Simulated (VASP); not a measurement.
# Li (Im-3m) in VASP: a series of runs, part 2 of 2

VASP 6.6.1. Earlier steps stand in the parts before.

**4. Single point, r2SCAN**

Contents of POSCAR:

```
Li
1.0
   -1.7546500000      1.7546500000      1.7546500000
    1.7546500000     -1.7546500000      1.7546500000
    1.7546500000      1.7546500000     -1.7546500000
Li
1
Direct
    0.0000000000      0.0000000000      0.0000000000
```

Contents of INCAR.step1:

```
PREC = Accurate
ENCUT = 520
ISMEAR = 0
SIGMA = 0.01
LREAL = False
LASPH = True
NELM = 80
NBANDS = 8
GGA = PE
ALGO = Normal
EDIFF = 1E-4
LWAVE = True
LCHARG = False
```

Contents of INCAR.step2:

```
PREC = Accurate
ENCUT = 520
EDIFF = 1E-6
ISMEAR = 0
SIGMA = 0.01
LREAL = False
LASPH = True
NELM = 80
ALGO = Normal
ISIF = 2
LWAVE = False
LCHARG = False
METAGGA = R2SCAN
LMIXTAU = True
NBANDS = 8
ISTART = 1
```

Contents of KPOINTS:

```
regular mesh
0
Gamma
  11 11 11
```

Potentials or basis: VASP PAW PBE potentials, release 64 (Li_sv).

The run is started by

```bash
cat potpaw_PBE.64/Li_sv/POTCAR > POTCAR
cp INCAR.step1 INCAR
mpirun -np 1 vasp_std > vasp.out
cp INCAR.step2 INCAR
mpirun -np 1 vasp_std > vasp.out
```

OUTCAR:

```text
PREC = Accurate
   ENCUT = 520
   EDIFF = 1E-6
   ISMEAR = 0
   LREAL = False
   LASPH = True
   NELM = 80
   ISIF = 2
   METAGGA = R2SCAN
   ISTART = 1

 ion  position               nearest neighbor table
   1  0.000  0.000  0.000-

  LATTYP: Found a body centered cubic cell.
 ALAT       =     3.5093000000

  Lattice vectors:

 A1 = (  -1.7546500000,   1.7546500000,   1.7546500000)
 A2 = (   1.7546500000,  -1.7546500000,   1.7546500000)
 A3 = (   1.7546500000,   1.7546500000,  -1.7546500000)

Analysis of symmetry for initial positions (statically):
=====================================================================
 Subroutine PRICEL returns:
 Original cell was already a primitive cell.

 Routine SETGRP: Setting up the symmetry group for a
 body centered cubic supercell.

 Subroutine GETGRP returns: Found 48 space group operations
 (whereof 48 operations were pure point group operations)
 out of a pool of 48 trial point group operations.

The static configuration has the point symmetry O_h .

Analysis of symmetry for dynamics (positions and initial velocities):
=====================================================================
 Subroutine PRICEL returns:
 Original cell was already a primitive cell.

 Routine SETGRP: Setting up the symmetry group for a
 body centered cubic supercell.

 Subroutine GETGRP returns: Found 48 space group operations
 (whereof 48 operations were pure point group operations)
 out of a pool of 48 trial point group operations.

The dynamic configuration has the point symmetry O_h .

 Subroutine INISYM returns: Found 48 space group operations
 (whereof 48 operations are pure point group operations),
 and found     1 'primitive' translations

[... 103 lines left out ...]
   NELECT =       3.0000    total number of electrons
   NUPDOWN=      -1.0000    fix difference up-down
   EMIN   =  10.00;   EMAX   =-10.00  energy-range for DOS
   EFERMI =   0.00;   METHOD = LEGACY
   ISMEAR =     0;   SIGMA  =   0.01  broadening in eV -4-tet -1-fermi 0-gaus
   EFERMI_NEDOS =   21; number of points for ismear=-14 and -15
   IALGO  =     38    algorithm
   IMIX   =      4    mixing-type and parameters
     AMIX     =   0.40;   BMIX     =  1.00
     AMIX_MAG =   1.60;   BMIX_MAG =  1.00
  volume/ion in A,a.u.               =      21.61       145.82
  Fermi-wavevector in a.u.,A,eV,Ry     =   0.847692  1.601906  9.776898  0.718582
  Thomas-Fermi vector in A             =   1.963238
   LORBIT       =      0    0 simple, 1 ext, 2 COOP (PROOUT), +10 PAW based schemes
   METAGGA = R2SCAN    functional components
   LHFCALC =     F    Hartree Fock is set to
   AEXX    =    0.0000 exact exchange contribution
   IVDW    =     0    specifies the selected vdW correction
   LEPSILON=     F    determine dielectric tensor
   LRPA    =     F    only Hartree local field effects (RPA)
 non-spin polarized calculation
 Gauss-broadening in eV      SIGMA  =   0.01
  energy-cutoff  :      520.00
  volume of cell :       21.61
 maximum number of plane-waves:       603
   NGX = 11   NGY = 11   NGZ = 11

 number of electron       2.9999991 magnetization

 Free energy of the ion-electron system (eV)
  ---------------------------------------------------
  ext. energy  EPLUGINS =         0.00000000
  ---------------------------------------------------
  free energy    TOTEN  =        -2.38397043 eV

  energy without entropy =       -2.38382855  energy(sigma->0) =       -2.38389949

 E-fermi :   0.4599     XC(G=0):  -7.2834

 val. band max:        0.4538945939   @ k =  -0.3636   0.4545   0.0909
 cond. band min:       0.4988622679   @ k =   0.4545   0.0000   0.0000
 fundamental gap:      0.0449676741
 Fermi energy:         0.4598985398

 k-point     1 :       0.0000    0.0000    0.0000
  band No.  band energies     occupation
      1     -47.7634      2.00000
      2      -3.2870      2.00000
      3      16.1038      0.00000
      4      16.1048      0.00000
      5      16.1048      0.00000
      6      20.1970      0.00000
      7      20.1971      0.00000
      8      20.1971      0.00000
[... 243 lines left out ...]
 k-point    24 :       0.3636    0.1818    0.0909
  band No.  band energies     occupation
      1     -47.7465      2.00000
      2       1.7764      0.00000
      3       3.8629      0.00000
      4       7.4889      0.00000
      5      10.2875      0.00000
      6      20.7460      0.00000
      7      21.8313      0.00000
      8      25.2438      0.00000

 [... further k-points ...]
[... 5 lines left out ...]
  --------------------------------------------------------------------------------------
  -------------------------------------------------------------------------------------
  Total       -0.0551680     -0.0551680     -0.0551680      0.0000000      0.0000000     -0.0000000
  in kB       -4.0904079     -4.0904079     -4.0904079      0.0000000      0.0000000     -0.0000000
  external PRESSURE =      -4.0904079 kB  Pullay stress =       0.0000000 kB

 VOLUME and BASIS-vectors are now :
 -----------------------------------------------------------------------------
  energy-cutoff  :      520.00
  volume of cell :       21.61
      direct lattice vectors                 reciprocal lattice vectors
    -1.754650000  1.754650000  1.754650000     0.000000000  0.284957114  0.284957114
     1.754650000 -1.754650000  1.754650000     0.284957114  0.000000000  0.284957114
     1.754650000  1.754650000 -1.754650000     0.284957114  0.284957114  0.000000000

 POSITION                                       TOTAL-FORCE (eV/Angst)
 -----------------------------------------------------------------------------------
      0.00000      0.00000      0.00000         0.000000     -0.000000      0.000000
 -----------------------------------------------------------------------------------
    total drift:                               -0.000000      0.000000     -0.000000

  FREE ENERGIE OF THE ION-ELECTRON SYSTEM (eV)
  ---------------------------------------------------
  free  energy   TOTEN  =        -2.3839704344 eV

  energy  without entropy=       -2.3838285494  energy(sigma->0) =       -2.38389949
```

OSZICAR.step1:

```text
N       E                     dE             d eps       ncg     rms          rms(c)
DAV:   1    -0.163164587290E+00   -0.16316E+00   -0.70171E+02   904   0.253E+02
DAV:   2    -0.186134109586E+01   -0.16982E+01   -0.16925E+01  1232   0.348E+01
DAV:   3    -0.190462261812E+01   -0.43282E-01   -0.43271E-01  1096   0.377E+00
DAV:   4    -0.190561594010E+01   -0.99332E-03   -0.99332E-03  1240   0.402E-01
DAV:   5    -0.190563997390E+01   -0.24034E-04   -0.24034E-04  1112   0.330E-02    0.245E-01
DAV:   6    -0.190450529412E+01    0.11347E-02   -0.27486E-04  1456   0.686E-02    0.139E-01
DAV:   7    -0.190393689808E+01    0.56840E-03   -0.63791E-04  1464   0.101E-01    0.266E-02
DAV:   8    -0.190393690146E+01   -0.33798E-08   -0.56011E-06   520   0.184E-02
   1 F= -.19039369E+01 E0= -.19038660E+01  d E =-.141885E-03
```

Run time: 44 s. Hardware: 1 thread of Intel Xeon Platinum 8259CL at 2.50GHz (Skylake/Cascade Lake), shared host; peak memory 0.13 GiB.

What came out:

```
Free energy            : -2.3840 eV
Band gap on the k mesh : zero (an odd number of electrons rules out a gap without spin polarisation)
```

Caveat: the cutoff is under 1.25 times the usual one of these potentials, so pressure, stress and relaxed cells hold a basis-set (Pulay) error; the PAW data sets were made with another functional, which shifts forces and pressure a little.

**5. Overview**

```csv
level,smearing,gap on the mesh (eV)
BLYP+D3(BJ),methfessel-paxton 0.025 eV,none
r2SCAN+D3(BJ),fermi-dirac 0.025 eV,none
r2SCAN,gaussian 0.01 eV,none
```

Alike in all rows: task single point; potentials or basis VASP PAW PBE potentials, release 64 (Li_sv); no spin polarisation; cell as given; k mesh 11 × 11 × 11; cutoff (eV) 520.

Caveats: the cutoff is under 1.25 times the usual one of these potentials, so pressure, stress and relaxed cells hold a basis-set (Pulay) error; the PAW data sets were made with another functional, which shifts forces and pressure a little; three body term missing (at least some runs).

Absolute energies hang on the potentials; compare differences alone.

The gap in the log of VASP goes by the Fermi energy; the results here count the filled bands.